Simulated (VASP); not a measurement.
# AlCr5N6 (P-3m1) in VASP: a series of runs, part 2 of 2

VASP 6.6.1.

## (3) Single point, PBE, collinear spin, ferromagnetic start

This run uses another cell than the first one, of 11.31 Å³/atom.

INCAR

```
SYSTEM = AlCr5N6
PREC = Accurate
ENCUT = 600
EDIFF = 1E-6
ISMEAR = 0
SIGMA = 0.1
LREAL = .False.
LASPH = .True.
NELM = 200
ALGO = Normal
ISIF = 2
LWAVE = .False.
LCHARG = .False.
ISPIN = 2
MAGMOM = 0 3 3 3 3 3 0 0 0 0 0 0
LORBIT = 11
LMAXMIX = 4
GGA = PE
NBANDS = 62
GGA_COMPAT = .False.
```

KPOINTS

```
Automatic mesh
0
Gamma
  6 6 1
  0 0 0
```

POSCAR

```
AlCr5N6
1.0
    3.1741627500      0.0000000000      0.0000000000
   -1.5870813700      2.7489055800      0.0000000000
    0.0000000000      0.0000000000     15.5501581900
Al Cr N
1 5 6
Direct
    0.0000000000      0.0000000000      0.5000000000
    0.3333333300      0.6666666700      0.8333333300
    0.6666666700      0.3333333300      0.6666666700
    0.3333333300      0.6666666700      0.3333333300
    0.6666666700      0.3333333300      0.1666666700
    0.0000000000      0.0000000000      0.0000000000
    0.0000000000      0.0000000000      0.7500000000
    0.3333333300      0.6666666700      0.5833333300
    0.6666666700      0.3333333300      0.4166666700
    0.0000000000      0.0000000000      0.2500000000
    0.3333333300      0.6666666700      0.0833333300
    0.6666666700      0.3333333300      0.9166666700
```

Potentials or basis: VASP PAW PBE potentials, release 64 (Al, Cr_pv, N).

On the command line:

```sh
$ cat potpaw_PBE.64/Al/POTCAR potpaw_PBE.64/Cr_pv/POTCAR potpaw_PBE.64/N/POTCAR > POTCAR
$ mpirun -np 1 vasp_std > vasp.out
```

OUTCAR:

```text
SYSTEM = AlCr5N6
   PREC = Accurate
   ENCUT = 600
   EDIFF = 1E-6
   ISMEAR = 0
   LREAL = .False.
   LASPH = .True.
   NELM = 200
   ISIF = 2
   ISPIN = 2
   LORBIT = 11
   GGA = PE

 ion  position               nearest neighbor table
   1  0.000  0.000  0.500-   8 2.24   9 2.24   8 2.24   9 2.24   9 2.24   8 2.24   3 3.17   4 3.17
                             4 3.17   3 3.17   4 3.17   3 3.17
   2  0.333  0.667  0.833-   7 2.24   7 2.24   7 2.24  12 2.24  12 2.24  12 2.24   3 3.17   3 3.17
                             3 3.17   6 3.17   6 3.17   6 3.17
   3  0.667  0.333  0.667-   7 2.24   7 2.24   7 2.24   8 2.24   8 2.24   8 2.24   2 3.17   2 3.17
                             2 3.17   1 3.17   1 3.17   1 3.17
   4  0.333  0.667  0.333-  10 2.24  10 2.24  10 2.24   9 2.24   9 2.24   9 2.24   5 3.17   5 3.17
                             5 3.17   1 3.17   1 3.17   1 3.17
   5  0.667  0.333  0.167-  10 2.24  10 2.24  10 2.24  11 2.24  11 2.24  11 2.24   4 3.17   4 3.17
                             4 3.17   6 3.17   6 3.17   6 3.17
   6  0.000  0.000  0.000-  11 2.24  12 2.24  11 2.24  12 2.24  12 2.24  11 2.24   2 3.17   5 3.17
                             2 3.17   5 3.17   2 3.17   5 3.17
   7  0.000  0.000  0.750-   2 2.24   3 2.24   2 2.24   3 2.24   3 2.24   2 2.24
   8  0.333  0.667  0.583-   1 2.24   1 2.24   1 2.24   3 2.24   3 2.24   3 2.24
   9  0.667  0.333  0.417-   1 2.24   1 2.24   1 2.24   4 2.24   4 2.24   4 2.24
  10  0.000  0.000  0.250-   4 2.24   5 2.24   4 2.24   5 2.24   5 2.24   4 2.24
  11  0.333  0.667  0.083-   6 2.24   6 2.24   6 2.24   5 2.24   5 2.24   5 2.24
  12  0.667  0.333  0.917-   6 2.24   6 2.24   6 2.24   2 2.24   2 2.24   2 2.24

  LATTYP: Found a hexagonal cell.
 ALAT       =     3.1741627500
[... 1092 lines left out ...]
      0.00000      0.00000      0.00000         0.000000     -0.000000     -0.000000
      0.00000      0.00000     11.66262         0.000000      0.000000     -0.055199
     -0.00000      1.83260      9.07093         0.000000     -0.000000     -0.523514
      1.58708      0.91630      6.47923        -0.000000      0.000000      0.523514
      0.00000      0.00000      3.88754         0.000000     -0.000000      0.055199
     -0.00000      1.83260      1.29585         0.000000     -0.000000      0.038916
      1.58708      0.91630     14.25431        -0.000000      0.000000     -0.038916
 -----------------------------------------------------------------------------------
    total drift:                                0.000000     -0.000000      0.000000

  FREE ENERGIE OF THE ION-ELECTRON SYSTEM (eV)
  ---------------------------------------------------
  free  energy   TOTEN  =      -103.6330788321 eV

  energy  without entropy=     -103.6071106677  energy(sigma->0) =     -103.62009475

 total charge

# of ion       s       p       d       tot
------------------------------------------
    1        0.312   0.271   0.000   0.583
    2        0.237   6.217   3.982  10.435
    3        0.237   6.220   3.973  10.430
    4        0.237   6.220   3.973  10.430
    5        0.237   6.217   3.982  10.435
    6        0.234   6.217   3.985  10.435
    7        1.233   2.346   0.000   3.579
    8        1.233   2.365   0.000   3.599
    9        1.233   2.365   0.000   3.599
   10        1.233   2.346   0.000   3.579
   11        1.234   2.342   0.000   3.576
   12        1.234   2.342   0.000   3.576
--------------------------------------------------
tot          8.894  45.468  19.896  74.257

 magnetization (x)

# of ion       s       p       d       tot
------------------------------------------
    1        0.018  -0.005   0.000   0.013
    2        0.032   0.014   2.890   2.935
    3        0.030   0.019   2.894   2.943
    4        0.030   0.019   2.894   2.943
    5        0.032   0.014   2.890   2.935
    6        0.030   0.014   2.896   2.939
    7       -0.007  -0.090   0.000  -0.097
    8       -0.000  -0.059   0.000  -0.059
    9       -0.000  -0.059   0.000  -0.059
   10       -0.007  -0.090   0.000  -0.097
   11       -0.007  -0.100   0.000  -0.107
   12       -0.007  -0.100   0.000  -0.107
--------------------------------------------------
tot          0.144  -0.425  14.464  14.182
```

OSZICAR:

```text
N       E                     dE             d eps       ncg     rms          rms(c)
DAV:   1     0.125464952569E+04    0.12546E+04   -0.52570E+04  1736   0.182E+03
DAV:   2     0.374771777772E+02   -0.12172E+04   -0.11614E+04  1754   0.536E+02
[... 19 lines left out ...]
DAV:  22    -0.103633000802E+03    0.78088E-04   -0.60014E-04  2520   0.136E-01    0.111E-01
DAV:  23    -0.103633078381E+03   -0.77579E-04   -0.38597E-04  2254   0.955E-02    0.470E-02
DAV:  24    -0.103633083097E+03   -0.47161E-05   -0.50773E-05  2154   0.385E-02    0.319E-02
DAV:  25    -0.103633079659E+03    0.34379E-05   -0.10718E-05  2338   0.228E-02    0.220E-02
DAV:  26    -0.103633078286E+03    0.13732E-05   -0.75637E-06  2050   0.217E-02    0.959E-03
DAV:  27    -0.103633078832E+03   -0.54635E-06   -0.45800E-06  1834   0.151E-02
   1 F= -.10363308E+03 E0= -.10362009E+03  d E =-.259682E-01  mag=    14.8339
```

stdout:

```text
POSCAR found type information on POSCAR AlCrN
 POSCAR found :  3 types and      12 ions
 scaLAPACK will be used
 LDA part: xc-table for (Slater+PW92), standard interpolation
 POSCAR, INCAR and KPOINTS ok, starting setup
 FFT: planning ... GRIDC
 FFT: planning ... GRID_SOFT
 FFT: planning ... GRID
 WAVECAR not read
 entering main loop
```

Wall time 7.4 min (1 thread of Oxide Virtual Turin-like, shared host); peak memory 0.4 GiB.

Results:

* Free energy: -103.6331 eV
* Pressure: -33.9 GPa
* Largest force: 0.524 eV/Å
* Net moment: 14.83 μB per cell
* Site moments: Al +0.01; Cr +2.94; N -0.10, -0.06, -0.11 (each value once) μB
* Valence electrons inside the program's atomic spheres: Al 0.58; Cr 10.44, 10.43 (each value once); N 3.58, 3.60 (each value once)

Forces in eV/Å, atoms in the order of the input:
```
Al   0.000  0.000  0.000
Cr   0.000  0.000  0.095
Cr   0.000  0.000  0.076
Cr   0.000  0.000 -0.076
Cr   0.000  0.000 -0.095
Cr   0.000  0.000  0.000
N    0.000  0.000 -0.055
N    0.000  0.000 -0.524
N    0.000  0.000  0.524
N    0.000  0.000  0.055
N    0.000  0.000  0.039
N    0.000  0.000 -0.039
```

Caveat: the k points lie up to 0.40 Å⁻¹ apart; the run started ferromagnetic, and an antiferromagnetic order may lie lower in energy.

## (4) Single point, PBE, collinear spin, ferromagnetic start

INCAR

```
PREC = Accurate
ENCUT = 600
EDIFF = 1E-6
ISMEAR = 0
SIGMA = 0.1
LREAL = F
LASPH = T
NELM = 200
ALGO = Normal
ISIF = 2
LWAVE = F
LCHARG = T
ISPIN = 2
MAGMOM = 0 2.27 2.27 2.27 2.27 2.27 0 0 0 0 0 0
LORBIT = 11
LMAXMIX = 4
GGA = PE
LELF = T
LVHAR = T
NBANDS = 62
GGA_COMPAT = F
```

KPOINTS

```
Automatic mesh
0
Gamma
  6 6 2
```

POSCAR

```
AlCr5N6
1.0
    2.9261968269      0.0000000000      0.0000000000
   -1.4630984134      2.5341607885      0.0000000000
    0.0000000000      0.0000000000     14.2728782125
Al Cr N
1 5 6
Direct
    0.0000000000      0.0000000000      0.5000000000
    0.3333333333      0.6666666667      0.8367549076
    0.6666666667      0.3333333333      0.6681720506
    0.3333333333      0.6666666667      0.3318279494
    0.6666666667      0.3333333333      0.1632450924
    0.0000000000      0.0000000000      0.0000000000
    0.0000000000      0.0000000000      0.7493242347
    0.3333333333      0.6666666667      0.5800331188
    0.6666666667      0.3333333333      0.4199668812
    0.0000000000      0.0000000000      0.2506757653
    0.3333333333      0.6666666667      0.0835012211
    0.6666666667      0.3333333333      0.9164987789
```

On the command line:

```sh
$ cat potpaw_PBE.64/Al/POTCAR potpaw_PBE.64/Cr_pv/POTCAR potpaw_PBE.64/N/POTCAR > POTCAR
$ mpirun -np 1 vasp_std > vasp.out
```

Wall time 9 min (1 thread of Oxide Virtual Turin-like, shared host); peak memory 0.36 GiB.

It converged, with:

```
Free energy                                           : -107.3410 eV
Pressure                                              : 0.4 GPa
Largest force                                         : 0.048 eV/Å
Net moment                                            : 12.25 μB per cell
Site moments                                          : Al +0.01; Cr +2.31, +2.57, +2.14 (each value once); N -0.01, +0.01, -0.05 (each value once) μB
Valence electrons inside the program's atomic spheres : Al 0.70; Cr 10.87, 10.82, 10.88 (each value once); N 3.72, 3.77 (each value once)
```

Forces in eV/Å, atoms in the order of the input:
```
Al   0.000  0.000  0.000
Cr   0.000  0.000 -0.020
Cr   0.000  0.000 -0.006
Cr   0.000  0.000  0.006
Cr   0.000  0.000  0.020
Cr   0.000  0.000  0.000
N    0.000  0.000  0.026
N    0.000  0.000 -0.048
N    0.000  0.000  0.048
N    0.000  0.000 -0.026
N    0.000  0.000 -0.020
N    0.000  0.000  0.020
```

Stress tensor (GPa, compression positive):
```
0.51 0.00 0.00
0.00 0.51 0.00
0.00 0.00 0.30
```

Levels at points of the mesh, in eV from the Fermi level:
Spin up:
| k point | band 50 | band 51 | band 52 | band 53 | band 54 | band 55 |
| --- | --- | --- | --- | --- | --- | --- |
| (0.00, 0.00, 0.00) | -0.79 | -0.79 | -0.74 | -0.47 | -0.47 | -0.33 |
| (0.50, 0.00, 0.00) | -0.30 | -0.16 | -0.06 | 0.03 | 0.08 | 0.19 |
| (0.00, 0.00, 0.50) | -0.78 | -0.78 | -0.71 | -0.33 | -0.30 | -0.30 |
| (0.50, 0.00, 0.50) | -0.24 | -0.24 | -0.08 | -0.01 | 0.05 | 0.20 |
Spin down:
```csv
k point,band 39,band 40,band 41,band 42,band 43,band 44
"(0.00, 0.00, 0.00)",-1.45,-0.06,-0.06,0.05,0.53,0.53
"(0.50, 0.00, 0.00)",-2.80,-2.05,-0.57,0.05,1.13,1.45
"(0.00, 0.00, 0.50)",-1.76,-0.05,-0.05,0.16,0.52,0.52
"(0.50, 0.00, 0.50)",-2.75,-1.84,-0.83,0.33,0.95,1.39
```

Caveat: the k points lie up to 0.41 Å⁻¹ apart; the run started ferromagnetic, and an antiferromagnetic order may lie lower in energy. With open d or f shells a metallic result of PBE can be an artefact of self-interaction; +U or a hybrid may open a gap.

## (5) Overview

| cell | k mesh | gap on the mesh (eV) | pressure (GPa) | moment (μB) | largest force (eV/Å) |
| --- | --- | --- | --- | --- | --- |
| a = 2.926, b = 2.926, c = 14.273 Å, angles 90.0, 90.0, 120.0°, 12 atoms, atomic positions A | 6 × 6 × 1 | none | 0.3 | 12.19 | 0.04 |
| a = 3.174, b = 3.174, c = 15.550 Å, angles 90.0, 90.0, 120.0°, 12 atoms, atomic positions B | 6 × 6 × 1 | none | -33.9 | 14.83 | 0.52 |
| a = 2.926, b = 2.926, c = 14.273 Å, angles 90.0, 90.0, 120.0°, 12 atoms, atomic positions A | 6 × 6 × 2 | none | 0.4 | 12.25 | 0.05 |

Alike in all rows: task single point; level PBE; potentials or basis VASP PAW PBE potentials, release 64 (Al, Cr_pv, N); spin collinear, ferromagnetic start; cutoff (eV) 600; smearing gaussian 0.1 eV.

Caveats: all runs use coarse meshes; the run started ferromagnetic, and an antiferromagnetic order may lie lower in energy.

Absolute energies hang on the potentials; compare differences alone.
